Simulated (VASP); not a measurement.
# Ni3Bi (Pmm2) in VASP: single point with PBE+D4

Aim: the single point of Ni3Bi with PBE+D4.

Program: VASP 6.6.1. These are calculated values, not measurements. Logs are shortened: lines on timing, memory, paths and dates and some standing lists are left out, and cuts for length are marked.

### Step 1. The cell of the first run

Symmetry: Pmm2, No. 25, orthorhombic system. The conventional cell has a = 3.822 Å, b = 3.822 Å, c = 3.822 Å, α = 90.00°, β = 90.00°, γ = 90.00°. Within 3.6 Å of Ni (site symmetry mm2) lie 8 Ni at 2.70 to 2.71 Å and 4 Bi at 2.70 Å. Ni (site symmetry mm2) has 8 Ni at 2.57 to 2.85 Å and 4 Bi at 2.57 to 2.85 Å within 3.4 Å. Ni (site symmetry mm2) has 8 Ni at 2.57 to 2.85 Å and 4 Bi at 2.70 Å within 3.4 Å. Within 3.4 Å of Bi (site symmetry mm2) lie 12 Ni at 2.57 to 2.85 Å.

### Step 2. Single point, PBE+D4, collinear spin

INCAR reads:

```
PREC = Accurate
ENCUT = 600
EDIFF = 1E-6
ISMEAR = 0
SIGMA = 0.1
LREAL = False
LASPH = True
NELM = 200
ALGO = Normal
ISIF = 2
LWAVE = False
LCHARG = True
ISPIN = 2
MAGMOM = 0.08 0.08 0.08 0.01
LORBIT = 11
LMAXMIX = 4
GGA = PE
IVDW = 13
LELF = True
LVHAR = True
NBANDS = 34
GGA_COMPAT = False
```

KPOINTS reads:

```
regular mesh
0
Gamma
  2 2 2
```

POSCAR reads:

```
Ni3Bi
1.0
    3.8220070000      0.0000000000      0.0000000000
    0.0000000000      3.8220070000      0.0000000000
    0.0000000000      0.0000000000      3.8220070000
Ni Bi
3 1
Direct
    0.0000000000      0.5000000000      0.5000000000
    0.5000000000      0.0000000000      0.5523285279
    0.5000000000      0.5000000000      0.0000000000
    0.0000000000      0.0000000000      0.0000000000
```

Potentials or basis: VASP PAW PBE potentials, release 64 (Ni, Bi_d).

Run with:

```console
> cat potpaw_PBE.64/Ni/POTCAR potpaw_PBE.64/Bi_d/POTCAR > POTCAR
> mpirun -np 1 vasp_std > vasp.out
```

OUTCAR:

```text
PREC = Accurate
   ENCUT = 600
   EDIFF = 1E-6
   ISMEAR = 0
   LREAL = False
   LASPH = True
   NELM = 200
   ISIF = 2
   ISPIN = 2
   LORBIT = 11
   GGA = PE
   IVDW = 13

 ion  position               nearest neighbor table
   1  0.000  0.500  0.500-   3 2.70   4 2.70   3 2.70   4 2.70   4 2.70   4 2.70   3 2.70   3 2.70
                             2 2.71   2 2.71   2 2.71   2 2.71
   2  0.500  0.000  0.552-   3 2.57   4 2.57   3 2.57   4 2.57   1 2.71   1 2.71   1 2.71   1 2.71
                             3 2.85   4 2.85   4 2.85   3 2.85
   3  0.500  0.500  0.000-   2 2.57   2 2.57   4 2.70   1 2.70   1 2.70   4 2.70   1 2.70   4 2.70
                             1 2.70   4 2.70   2 2.85   2 2.85
   4  0.000  0.000  0.000-   2 2.57   2 2.57   3 2.70   1 2.70   1 2.70   3 2.70   1 2.70   1 2.70
                             3 2.70   3 2.70   2 2.85   2 2.85

  LATTYP: Found a simple cubic cell.
 ALAT       =     3.8220070000

  Lattice vectors:

 A1 = (   3.8220070000,   0.0000000000,   0.0000000000)
 A2 = (   0.0000000000,   3.8220070000,   0.0000000000)
 A3 = (   0.0000000000,   0.0000000000,   3.8220070000)

Analysis of symmetry for initial positions (statically):
=====================================================================
 Subroutine PRICEL returns:
 Original cell was already a primitive cell.

 Routine SETGRP: Setting up the symmetry group for a
 simple cubic supercell.

 Subroutine GETGRP returns: Found  4 space group operations
 (whereof  4 operations were pure point group operations)
 out of a pool of 48 trial point group operations.

The static configuration has the point symmetry C_2v.

Analysis of symmetry for dynamics (positions and initial velocities):
=====================================================================
 Subroutine PRICEL returns:
 Original cell was already a primitive cell.

 Routine SETGRP: Setting up the symmetry group for a
 simple cubic supercell.

 Subroutine GETGRP returns: Found  4 space group operations
 (whereof  4 operations were pure point group operations)
 out of a pool of 48 trial point group operations.

The dynamic configuration has the point symmetry C_2v.

Analysis of structural, dynamic, and magnetic symmetry:
=====================================================================
 Subroutine PRICEL returns:
 Original cell was already a primitive cell.

 Routine SETGRP: Setting up the symmetry group for a
 simple cubic supercell.

 Subroutine GETGRP returns: Found  4 space group operations
 (whereof  4 operations were pure point group operations)
 out of a pool of 48 trial point group operations.

The overall configuration has the point symmetry C_2v.

 Subroutine INISYM returns: Found  4 space group operations
 (whereof  4 operations are pure point group operations),
 and found     1 'primitive' translations

----------------------------------------------------------------------------------------

                                     Primitive cell

  volume of cell :      55.8309

  direct lattice vectors                    reciprocal lattice vectors
     3.822007000  0.000000000  0.000000000     0.261642640  0.000000000  0.000000000
     0.000000000  3.822007000  0.000000000     0.000000000  0.261642640  0.000000000
     0.000000000  0.000000000  3.822007000     0.000000000  0.000000000  0.261642640

  length of vectors
     3.822007000  3.822007000  3.822007000     0.261642640  0.261642640  0.261642640

  position of ions in fractional coordinates (direct lattice)
     0.000000000  0.500000000  0.500000000
     0.500000000  0.000000000  0.552328528
     0.500000000  0.500000000  0.000000000
     0.000000000  0.000000000  0.000000000

  ion indices of the primitive-cell ions
   primitive index   ion index
                 1           1
                 2           2
                 3           3
                 4           4

----------------------------------------------------------------------------------------

 KPOINTS: regular mesh

Automatic generation of k-mesh.
 Grid dimensions read from file:
 generate k-points for:    2    2    2

 Generating k-lattice:

  Cartesian coordinates                     Fractional coordinates (reciprocal lattice)
     0.130821320  0.000000000  0.000000000     0.500000000  0.000000000  0.000000000
     0.000000000  0.130821320  0.000000000     0.000000000  0.500000000  0.000000000
     0.000000000  0.000000000  0.130821320     0.000000000  0.000000000  0.500000000

  Length of vectors
     0.130821320  0.130821320  0.130821320

  Shift w.r.t. Gamma in fractional coordinates (k-lattice)
     0.000000000  0.000000000  0.000000000

 Subroutine IBZKPT returns following result:
 ===========================================

 Found      8 irreducible k-points:

 Following reciprocal coordinates:
            Coordinates               Weight
  0.000000  0.000000  0.000000      1.000000
  0.500000  0.000000  0.000000      1.000000
  0.000000  0.500000  0.000000      1.000000
  0.000000  0.000000  0.500000      1.000000
  0.500000  0.500000  0.000000      1.000000
  0.000000  0.500000  0.500000      1.000000
  0.500000  0.000000  0.500000      1.000000
  0.500000  0.500000  0.500000      1.000000
   k-points           NKPTS =      8   k-points in BZ     NKDIM =      8   number of bands    NBANDS=     34
   number of dos      NEDOS =    301   number of ions     NIONS =      4
   total plane-waves  NPLWV =  32768
   dimension x,y,z NGX =    32 NGY =   32 NGZ =   32
   dimension x,y,z NGXF=    64 NGYF=   64 NGZF=   64
   ions per type =               3   1
   NGX,Y,Z   is equivalent  to a cutoff of  13.92, 13.92, 13.92 a.u.
   NGXF,Y,Z  is equivalent  to a cutoff of  27.84, 27.84, 27.84 a.u.
 SYSTEM =  unknown system
   PREC   = accura    normal or accurate (medium, high low for compatibility)
   ISTART =      0    job   : 0-new  1-cont  2-samecut
   ICHARG =      2    charge: 1-file 2-atom 10-const
   ISPIN  =      2    spin polarized calculation?
   LNONCOLLINEAR =      F non collinear calculations
   LSORBIT =      F    spin-orbit coupling
   LASPH  =      T    aspherical Exc in radial PAW
   ENCUT  =  600.0 eV  44.10 Ry    6.64 a.u.   7.63  7.63  7.63*2*pi/ulx,y,z
   NELM   =    200;   NELMIN=  2; NELMDL= -5     # of ELM steps
   EDIFF  = 0.1E-05   stopping-criterion for ELM
   LREAL  =      F    real-space projection
   EDIFFG = 0.1E-04   stopping-criterion for IOM
   NSW    =      0    number of steps for IOM
   IBRION =     -1    ionic relax: 0-MD 1-quasi-New 2-CG
   NFREE  =      0    steps in history (QN), initial steepest desc. (CG)
   ISIF   =      2    stress and relaxation
   ISYM   =      2    0-nonsym 1-usesym 2-fastsym
   POTIM  = 0.5000    time-step for ionic-motion
   TEBEG  =    0.0;   TEEND  =   0.0 temperature during run
   PSTRESS=    0.0 pullay stress
   NELECT =      45.0000    total number of electrons
   NUPDOWN=      -1.0000    fix difference up-down
   EMIN   =  10.00;   EMAX   =-10.00  energy-range for DOS
   EFERMI =   0.00;   METHOD = LEGACY
   ISMEAR =     0;   SIGMA  =   0.10  broadening in eV -4-tet -1-fermi 0-gaus
   EFERMI_NEDOS =   21; number of points for ismear=-14 and -15
   IALGO  =     38    algorithm
   IMIX   =      4    mixing-type and parameters
     AMIX     =   0.40;   BMIX     =  1.00
     AMIX_MAG =   1.60;   BMIX_MAG =  1.00
  volume/ion in A,a.u.               =      13.96        94.19
  Fermi-wavevector in a.u.,A,eV,Ry     =   1.523541  2.879075 31.581539  2.321178
  Thomas-Fermi vector in A             =   2.631970
   LORBIT       =     11    0 simple, 1 ext, 2 COOP (PROOUT), +10 PAW based schemes
   GGA     = PE    functional components
   LHFCALC =     F    Hartree Fock is set to
   AEXX    =    0.0000 exact exchange contribution
   IVDW    =    13    specifies the selected vdW correction
   LEPSILON=     F    determine dielectric tensor
   LRPA    =     F    only Hartree local field effects (RPA)
 spin polarized calculation
 Gauss-broadening in eV      SIGMA  =   0.10
  energy-cutoff  :      600.00
  volume of cell :       55.83
 maximum number of plane-waves:      1888
 NGX is ok and might be reduce to    32
   NGX = 15   NGY = 15   NGZ = 15

 number of electron      45.0000033 magnetization       0.2454171

 Free energy of the ion-electron system (eV)
  ---------------------------------------------------
  ext. energy  EPLUGINS =         0.00000000
  ---------------------------------------------------
  free energy    TOTEN  =       -19.84785114 eV

  energy without entropy =      -19.82823633  energy(sigma->0) =      -19.83804373

 E-fermi :  10.1664     XC(G=0): -12.6462

 val. band max:       10.1585770477   @ k =   0.0000   0.5000   0.0000
 cond. band min:      10.3782101480   @ k =   0.5000   0.0000   0.5000
 fundamental gap:      0.2196331003
 Fermi energy:        10.1664347398

 spin component 1

 k-point     1 :       0.0000    0.0000    0.0000
  band No.  band energies     occupation
      1     -12.8285      1.00000
      2     -12.8264      1.00000
      3     -12.7658      1.00000
      4     -12.7599      1.00000
      5     -12.7588      1.00000
      6      -3.3155      1.00000
[... 285 lines left out ...]
     33      26.6395      0.00000
     34      26.7486      0.00000
 Fermi energy:        10.1664347398

 spin component 2

 k-point     1 :       0.0000    0.0000    0.0000
  band No.  band energies     occupation
      1     -12.8297      1.00000
      2     -12.8275      1.00000
      3     -12.7673      1.00000
      4     -12.7615      1.00000
      5     -12.7606      1.00000
      6      -3.3218      1.00000
[... 285 lines left out ...]
     33      26.6376      0.00000
     34      26.7494      0.00000

------------------------ aborting loop because EDIFF is reached ----------------------------------------

  DFT-D4 for vdW energy calculation

  Edisp (eV):   -2.10006

  FORCE on cell =-STRESS in cart. coord.  units (eV):
  Direction    XX          YY          ZZ          XY          YZ          ZX
  --------------------------------------------------------------------------------------
  -------------------------------------------------------------------------------------
  Total      -1.33771    -1.56520    -1.66416     0.00000     0.00000     0.00000
  in kB     -38.38835   -44.91658   -47.75629     0.00000     0.00000     0.00000
  external pressure =      -43.69 kB  Pullay stress =        0.00 kB

 VOLUME and BASIS-vectors are now :
 -----------------------------------------------------------------------------
  energy-cutoff  :      600.00
  volume of cell :       55.83
      direct lattice vectors                 reciprocal lattice vectors
     3.822007000  0.000000000  0.000000000     0.261642640  0.000000000  0.000000000
     0.000000000  3.822007000  0.000000000     0.000000000  0.261642640  0.000000000
     0.000000000  0.000000000  3.822007000     0.000000000  0.000000000  0.261642640

 POSITION                                       TOTAL-FORCE (eV/Angst)
 -----------------------------------------------------------------------------------
      0.00000      1.91100      1.91100         0.000000      0.000000     -0.020924
      1.91100      0.00000      2.11100         0.000000      0.000000     -1.523906
      1.91100      1.91100      0.00000         0.000000      0.000000      0.466882
      0.00000      0.00000      0.00000         0.000000      0.000000      1.077947
 -----------------------------------------------------------------------------------
    total drift:                                0.000000     -0.000000     -0.000325

  FREE ENERGIE OF THE ION-ELECTRON SYSTEM (eV)
  ---------------------------------------------------
  free  energy   TOTEN  =       -21.9479114957 eV

  energy  without entropy=      -21.9282966861  energy(sigma->0) =      -21.93810409

 total charge

# of ion       s       p       d       tot
------------------------------------------
    1        0.391   0.415   8.421   9.226
    2        0.400   0.427   8.436   9.263
    3        0.397   0.421   8.419   9.237
    4        1.384   1.564  10.036  12.984
--------------------------------------------------
tot          2.571   2.828  35.312  40.711

 magnetization (x)

# of ion       s       p       d       tot
------------------------------------------
    1       -0.001  -0.001   0.093   0.090
    2       -0.001  -0.002   0.067   0.064
    3       -0.001  -0.001   0.111   0.109
    4       -0.000  -0.004  -0.002  -0.006
--------------------------------------------------
tot         -0.004  -0.009   0.270   0.257
```

Wall time 78 s (1 thread of Intel Xeon 8481C, shared host); peak memory 0.21 GiB.

What came out:

```
Free energy                                           : -21.9479 eV
Pressure                                              : -4.4 GPa
Largest force                                         : 1.524 eV/Å
Net moment                                            : 0.25 μB per cell
Site moments                                          : Ni +0.09, +0.06, +0.11; Bi -0.01 μB
Valence electrons inside the program's atomic spheres : Ni 9.23, 9.26, 9.24; Bi 12.98
Dispersion energy per atom                            : -0.525 eV
```

Forces in eV/Å, atoms in the order of the input:
```
Ni   0.000  0.000 -0.021
Ni   0.000  0.000 -1.524
Ni   0.000  0.000  0.467
Bi   0.000  0.000  1.078
```

Caveat: the k points lie up to 0.82 Å⁻¹ apart, too coarse for converged energies, forces and pressures; spin-orbit coupling is left out, which moves the levels of the heavy elements; forces of over 1 eV/Å act on the atoms, so gaps and moduli don't describe the material at rest.
